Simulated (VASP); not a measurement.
# ZrB2 (P6/mmm) in VASP: a series of runs

The runs below take ZrB2 through single point, with r2SCAN.

All numbers are computed with VASP 6.6.1; they aren't measurements. Logs are shortened: lines on timing, memory, paths and dates and some standing lists are left out, and cuts for length are marked.

## 1. The cell of the first run

It takes space group P6/mmm (No. 191, hexagonal). The conventional cell has a = 3.193 Å, b = 3.193 Å, c = 3.458 Å, α = 90.00°, β = 90.00°, γ = 120.00°. Within 3.3 Å of Zr (site symmetry 6/mmm) lie 12 B at 2.53 Å and 6 Zr at 3.19 Å. B (site symmetry -6m2) has 3 B at 1.84 Å within 2.4 Å.

## 2. Single point, r2SCAN

Input file POSCAR:

```
ZrB2
1.0
    3.1933962670      0.0000000000      0.0000000000
   -1.5966981335      2.7655622915      0.0000000000
    0.0000000000      0.0000000000      3.4576883307
Zr B
1 2
Direct
    0.0000000000      0.0000000000      0.0000000000
    0.3333333333      0.6666666667      0.5000000000
    0.6666666667      0.3333333333      0.5000000000
```

Input file INCAR.step1:

```
PREC = Accurate
ENCUT = 520
ISMEAR = 0
SIGMA = 0.05
LREAL = False
LASPH = True
NELM = 80
NBANDS = 16
GGA = PE
ALGO = Normal
EDIFF = 1E-4
LWAVE = True
LCHARG = False
```

Input file INCAR.step2:

```
PREC = Accurate
ENCUT = 520
EDIFF = 1E-7
ISMEAR = 0
SIGMA = 0.05
LREAL = False
LASPH = True
NELM = 80
ALGO = Normal
ISIF = 2
LWAVE = False
LCHARG = False
METAGGA = R2SCAN
LMIXTAU = True
NBANDS = 16
ISTART = 1
```

Input file KPOINTS:

```
regular mesh
0
Gamma
  12 12 10
```

Potentials or basis: VASP PAW PBE potentials, release 64 (Zr_sv, B).

The run is started by

```bash
cat potpaw_PBE.64/Zr_sv/POTCAR potpaw_PBE.64/B/POTCAR > POTCAR
cp INCAR.step1 INCAR
mpirun -np 1 vasp_std > vasp.out
cp INCAR.step2 INCAR
mpirun -np 1 vasp_std > vasp.out
```

OUTCAR:

```text
PREC = Accurate
   ENCUT = 520
   EDIFF = 1E-7
   ISMEAR = 0
   LREAL = False
   LASPH = True
   NELM = 80
   ISIF = 2
   METAGGA = R2SCAN
   ISTART = 1

 ion  position               nearest neighbor table
   1  0.000  0.000  0.000-   2 2.53   3 2.53   2 2.53   3 2.53   2 2.53   2 2.53   3 2.53   3 2.53
                             3 2.53   3 2.53   2 2.53   2 2.53
   2  0.333  0.667  0.500-   3 1.84   3 1.84   3 1.84   1 2.53   1 2.53   1 2.53   1 2.53   1 2.53
                             1 2.53
   3  0.667  0.333  0.500-   2 1.84   2 1.84   2 1.84   1 2.53   1 2.53   1 2.53   1 2.53   1 2.53
                             1 2.53

  LATTYP: Found a hexagonal cell.
 ALAT       =     3.1933962670
 C/A-ratio  =     1.0827620632

  Lattice vectors:

 A1 = (   3.1933962670,   0.0000000000,   0.0000000000)
 A2 = (  -1.5966981335,   2.7655622915,   0.0000000000)
 A3 = (   0.0000000000,   0.0000000000,   3.4576883307)

Analysis of symmetry for initial positions (statically):
=====================================================================
 Subroutine PRICEL returns:
 Original cell was already a primitive cell.

 Routine SETGRP: Setting up the symmetry group for a
 hexagonal supercell.

 Subroutine GETGRP returns: Found 24 space group operations
 (whereof 24 operations were pure point group operations)
 out of a pool of 24 trial point group operations.

The static configuration has the point symmetry D_6h.

Analysis of symmetry for dynamics (positions and initial velocities):
=====================================================================
 Subroutine PRICEL returns:
 Original cell was already a primitive cell.

 Routine SETGRP: Setting up the symmetry group for a
 hexagonal supercell.

 Subroutine GETGRP returns: Found 24 space group operations
 (whereof 24 operations were pure point group operations)
 out of a pool of 24 trial point group operations.

The dynamic configuration has the point symmetry D_6h.

 Subroutine INISYM returns: Found 24 space group operations
 (whereof 24 operations are pure point group operations),
 and found     1 'primitive' translations

----------------------------------------------------------------------------------------

                                     Primitive cell

  volume of cell :      30.5367

  direct lattice vectors                    reciprocal lattice vectors
     3.193396267  0.000000000  0.000000000     0.313146229  0.180795060  0.000000000
    -1.596698133  2.765562292  0.000000000     0.000000000  0.361590120  0.000000000
     0.000000000  0.000000000  3.457688331     0.000000000  0.000000000  0.289210566

  length of vectors
     3.193396267  3.193396267  3.457688331     0.361590120  0.361590120  0.289210566

  position of ions in fractional coordinates (direct lattice)
     0.000000000  0.000000000  0.000000000
     0.333333333  0.666666667  0.500000000
     0.666666667  0.333333333  0.500000000

  ion indices of the primitive-cell ions
   primitive index   ion index
                 1           1
                 2           2
                 3           3

----------------------------------------------------------------------------------------

 KPOINTS: regular mesh

Automatic generation of k-mesh.
 Grid dimensions read from file:
 generate k-points for:   12   12   10

 Generating k-lattice:

  Cartesian coordinates                     Fractional coordinates (reciprocal lattice)
     0.026095519  0.015066255  0.000000000     0.083333333  0.000000000  0.000000000
     0.000000000  0.030132510  0.000000000     0.000000000  0.083333333  0.000000000
     0.000000000  0.000000000  0.028921057     0.000000000  0.000000000  0.100000000

  Length of vectors
     0.030132510  0.030132510  0.028921057

  Shift w.r.t. Gamma in fractional coordinates (k-lattice)
     0.000000000  0.000000000  0.000000000

 Subroutine IBZKPT returns following result:
 ===========================================

 Found    114 irreducible k-points:

 Following reciprocal coordinates:
            Coordinates               Weight
  0.000000  0.000000  0.000000      1.000000
  0.083333 -0.000000  0.000000      6.000000
  0.166667  0.000000  0.000000      6.000000
  0.250000  0.000000  0.000000      6.000000
  0.333333  0.000000  0.000000      6.000000
  0.416667 -0.000000  0.000000      6.000000
[... 16 lines left out ...]
  0.250000  0.000000  0.100000     12.000000
  0.333333  0.000000  0.100000     12.000000
 [... further k-points ...]
   k-points           NKPTS =    114   k-points in BZ     NKDIM =    114   number of bands    NBANDS=     16
   number of dos      NEDOS =    301   number of ions     NIONS =      3
   total plane-waves  NPLWV =  16128
   dimension x,y,z NGX =    24 NGY =   24 NGZ =   28
   dimension x,y,z NGXF=    48 NGYF=   48 NGZF=   56
   ions per type =               1   2
   NGX,Y,Z   is equivalent  to a cutoff of  12.49, 12.49, 13.46 a.u.
   NGXF,Y,Z  is equivalent  to a cutoff of  24.99, 24.99, 26.92 a.u.
 SYSTEM =  unknown system
   PREC   = accura    normal or accurate (medium, high low for compatibility)
   ISTART =      1    job   : 0-new  1-cont  2-samecut
   ICHARG =      0    charge: 1-file 2-atom 10-const
   ISPIN  =      1    spin polarized calculation?
   LNONCOLLINEAR =      F non collinear calculations
   LSORBIT =      F    spin-orbit coupling
   LASPH  =      T    aspherical Exc in radial PAW
   ENCUT  =  520.0 eV  38.22 Ry    6.18 a.u.   5.94  5.94  6.43*2*pi/ulx,y,z
   NELM   =     80;   NELMIN=  2; NELMDL=  0     # of ELM steps
   EDIFF  = 0.1E-06   stopping-criterion for ELM
   LREAL  =      F    real-space projection
   EDIFFG = 0.1E-05   stopping-criterion for IOM
   NSW    =      0    number of steps for IOM
   IBRION =     -1    ionic relax: 0-MD 1-quasi-New 2-CG
   NFREE  =      0    steps in history (QN), initial steepest desc. (CG)
   ISIF   =      2    stress and relaxation
   ISYM   =      2    0-nonsym 1-usesym 2-fastsym
   POTIM  = 0.5000    time-step for ionic-motion
   TEBEG  =    0.0;   TEEND  =   0.0 temperature during run
   PSTRESS=    0.0 pullay stress
   NELECT =      18.0000    total number of electrons
   NUPDOWN=      -1.0000    fix difference up-down
   EMIN   =  10.00;   EMAX   =-10.00  energy-range for DOS
   EFERMI =   0.00;   METHOD = LEGACY
   ISMEAR =     0;   SIGMA  =   0.05  broadening in eV -4-tet -1-fermi 0-gaus
   EFERMI_NEDOS =   21; number of points for ismear=-14 and -15
   IALGO  =     38    algorithm
   IMIX   =      4    mixing-type and parameters
     AMIX     =   0.40;   BMIX     =  1.00
     AMIX_MAG =   1.60;   BMIX_MAG =  1.00
  volume/ion in A,a.u.               =      10.18        68.69
  Fermi-wavevector in a.u.,A,eV,Ry     =   1.372645  2.593923 25.635483  1.884155
  Thomas-Fermi vector in A             =   2.498234
   LORBIT       =      0    0 simple, 1 ext, 2 COOP (PROOUT), +10 PAW based schemes
   METAGGA = R2SCAN    functional components
   LHFCALC =     F    Hartree Fock is set to
   AEXX    =    0.0000 exact exchange contribution
   IVDW    =     0    specifies the selected vdW correction
   LEPSILON=     F    determine dielectric tensor
   LRPA    =     F    only Hartree local field effects (RPA)
 non-spin polarized calculation
 Gauss-broadening in eV      SIGMA  =   0.05
  energy-cutoff  :      520.00
  volume of cell :       30.54
 maximum number of plane-waves:       840
 NGX is ok and might be reduce to    24
   NGX = 11   NGY = 11   NGZ = 13

 number of electron      18.0000000 magnetization

 Free energy of the ion-electron system (eV)
  ---------------------------------------------------
  ext. energy  EPLUGINS =         0.00000000
  ---------------------------------------------------
  free energy    TOTEN  =       -40.60972164 eV

  energy without entropy =      -40.60948115  energy(sigma->0) =      -40.60960139

 E-fermi :  10.8553     XC(G=0): -13.4201

 val. band max:       10.8012343130   @ k =   0.0000   0.0000   0.5000
 cond. band min:      10.8809330007   @ k =   0.0833  -0.0000   0.3000
 fundamental gap:      0.0796986877
 Fermi energy:        10.8552750097

 k-point     1 :       0.0000    0.0000    0.0000
  band No.  band energies     occupation
      1     -39.6132      2.00000
      2     -17.0896      2.00000
      3     -16.5732      2.00000
      4     -16.5732      2.00000
      5      -2.9102      2.00000
      6       7.7173      2.00000
[... 8 lines left out ...]
     15      15.8904      0.00000
     16      15.8904      0.00000

 k-point     2 :       0.0833   -0.0000    0.0000
  band No.  band energies     occupation
      1     -39.6055      2.00000
      2     -17.0780      2.00000
      3     -16.6416      2.00000
      4     -16.5878      2.00000
      5      -2.7620      2.00000
      6       7.2758      2.00000
[... 8 lines left out ...]
     15      16.7094      0.00000
     16      17.0271      0.00000

 k-point     3 :       0.1667    0.0000    0.0000
  band No.  band energies     occupation
      1     -39.5844      2.00000
      2     -17.0462      2.00000
      3     -16.8245      2.00000
      4     -16.6274      2.00000
      5      -2.3350      2.00000
      6       6.2429      2.00000
[... 8 lines left out ...]
     15      17.5560      0.00000
     16      17.8651      0.00000

 k-point     4 :       0.2500    0.0000    0.0000
  band No.  band energies     occupation
      1     -39.5555      2.00000
      2     -17.0653      2.00000
      3     -17.0025      2.00000
      4     -16.6809      2.00000
      5      -1.6714      2.00000
      6       5.0065      2.00000
[... 8 lines left out ...]
     15      18.2703      0.00000
     16      19.5541      0.00000
[... 324 lines left out ...]
 k-point    22 :       0.1667    0.0000    0.1000
  band No.  band energies     occupation
      1     -39.5819      2.00000
      2     -17.0900      2.00000
      3     -16.8191      2.00000
      4     -16.6237      2.00000
      5      -2.1953      2.00000
      6       6.2592      2.00000
[... 8 lines left out ...]
     15      17.4741      0.00000
     16      18.5959      0.00000

 k-point    23 :       0.2500    0.0000    0.1000
  band No.  band energies     occupation
      1     -39.5530      2.00000
      2     -17.0670      2.00000
      3     -17.0357      2.00000
      4     -16.6768      2.00000
      5      -1.5591      2.00000
      6       4.9780      2.00000
[... 8 lines left out ...]
     15      18.4646      0.00000
     16      19.7062      0.00000

 k-point    24 :       0.3333    0.0000    0.1000
  band No.  band energies     occupation
      1     -39.5239      2.00000
      2     -17.2903      2.00000
      3     -16.9965      2.00000
      4     -16.7293      2.00000
      5      -0.7438      2.00000
      6       3.6857      2.00000
[... 8 lines left out ...]
     15      18.9387      0.00000
     16      21.7716      0.00000

 [... further k-points ...]
[... 5 lines left out ...]
  --------------------------------------------------------------------------------------
  -------------------------------------------------------------------------------------
  Total       -0.3342706     -0.3342706      1.9483679      0.0000000      0.0000000     -0.0000000
  in kB      -17.5382653    -17.5382653    102.2255462      0.0000000      0.0000000     -0.0000000
  external PRESSURE =      22.3830052 kB  Pullay stress =       0.0000000 kB

 VOLUME and BASIS-vectors are now :
 -----------------------------------------------------------------------------
  energy-cutoff  :      520.00
  volume of cell :       30.54
      direct lattice vectors                 reciprocal lattice vectors
     3.193396267  0.000000000  0.000000000     0.313146229  0.180795060  0.000000000
    -1.596698133  2.765562292  0.000000000     0.000000000  0.361590120  0.000000000
     0.000000000  0.000000000  3.457688331     0.000000000  0.000000000  0.289210566

 POSITION                                       TOTAL-FORCE (eV/Angst)
 -----------------------------------------------------------------------------------
      0.00000      0.00000      0.00000         0.000000      0.000000     -0.000000
     -0.00000      1.84371      1.72884        -0.000000      0.000000     -0.000000
      1.59670      0.92185      1.72884         0.000000     -0.000000      0.000000
 -----------------------------------------------------------------------------------
    total drift:                               -0.000000      0.000000     -0.000000

  FREE ENERGIE OF THE ION-ELECTRON SYSTEM (eV)
  ---------------------------------------------------
  free  energy   TOTEN  =       -40.6097216414 eV

  energy  without entropy=      -40.6094811458  energy(sigma->0) =      -40.60960139
```

Wall time 1.8 min (1 thread of Intel Xeon Platinum 8124M at 3.00GHz (Skylake/Cascade Lake), shared host); peak memory 0.19 GiB.

Results:

```
Free energy            : -40.6097 eV
Pressure               : 2.2 GPa
Band gap on the k mesh : zero (band 9 reaches 11.50 eV, above the bottom of band 10 at 10.25 eV)
```

Caveat: the PAW data sets were made with another functional, which shifts forces and pressure a little.

## 3. Single point, r2SCAN

POSCAR is that of step 2.

Input file INCAR.step1:

```
SYSTEM = ZrB2
PREC     = Accurate       ! precision mode
ENCUT    = 520            ! plane-wave cutoff, eV
ISMEAR   = 0              ! smearing method
SIGMA    = 0.05           ! smearing width, eV
LREAL    = .False.        ! projectors in reciprocal space
LASPH    = .True.         ! aspherical terms in the spheres
NELM     = 80             ! most SCF steps
NBANDS   = 16             ! bands
GGA      = PE             ! functional
ALGO     = Normal         ! electronic algorithm
EDIFF    = 1E-4           ! SCF threshold, eV
LWAVE    = .True.         ! write WAVECAR
LCHARG   = .False.        ! write CHGCAR
```

Input file INCAR.step2:

```
SYSTEM = ZrB2
PREC     = Accurate       ! precision mode
ENCUT    = 520            ! plane-wave cutoff, eV
EDIFF    = 1E-6           ! SCF threshold, eV
ISMEAR   = 0              ! smearing method
SIGMA    = 0.05           ! smearing width, eV
LREAL    = .False.        ! projectors in reciprocal space
LASPH    = .True.         ! aspherical terms in the spheres
NELM     = 80             ! most SCF steps
ALGO     = Normal         ! electronic algorithm
ISIF     = 2              ! what is computed and relaxed
LWAVE    = .False.        ! write WAVECAR
LCHARG   = .True.         ! write CHGCAR
METAGGA  = R2SCAN         ! meta-GGA
LMIXTAU  = .True.       
LELF     = .True.         ! ELF
LVHAR    = .True.       
NBANDS   = 16             ! bands
ISTART   = 1
```

Input file KPOINTS:

```
regular mesh
0
Gamma
  12 12 10
  0 0 0
```

Potentials or basis: VASP PAW PBE potentials, release 64 (Zr_sv, B).

The run is started by

```bash
cat potpaw_PBE.64/Zr_sv/POTCAR potpaw_PBE.64/B/POTCAR > POTCAR
cp INCAR.step1 INCAR
mpirun -np 1 vasp_std > vasp.out
cp INCAR.step2 INCAR
mpirun -np 1 vasp_std > vasp.out
```

It took 2 min on 1 thread of Intel Xeon Platinum 8124M at 3.00GHz (Skylake/Cascade Lake), shared host; peak memory 0.19 GiB.

The run converged. Its results:

* Free energy: -40.6097 eV
* Pressure: 2.2 GPa
* Band gap on the k mesh: zero (band 9 reaches 11.50 eV, above the bottom of band 10 at 10.25 eV)

Stress tensor (GPa, compression positive):
```
-1.75  0.00  0.00
 0.00 -1.75  0.00
 0.00  0.00 10.22
```

Levels at points of the mesh, in eV from the Fermi level:
```
           k point  band 5  band 6  band 7  band 8  band 9  band 10  band 11  band 12  band 13  band 14
(0.00, 0.00, 0.00)  -13.77   -3.14   -3.14   -2.73   -2.49     3.50     3.50     4.41     4.60     4.60
(0.50, 0.00, 0.00)   -9.74   -9.37   -4.10   -3.49   -2.97     2.27     2.38     4.85     5.14     6.76
(0.00, 0.00, 0.50)  -11.55   -7.55   -1.31   -1.31   -0.05    -0.05     0.72     0.72     2.38     4.85
(0.50, 0.00, 0.50)  -10.85   -7.61   -5.19   -4.56   -2.44     3.98     4.22     5.31     6.81     6.89
```

Caveat: the PAW data sets were made with another functional, which shifts forces and pressure a little.
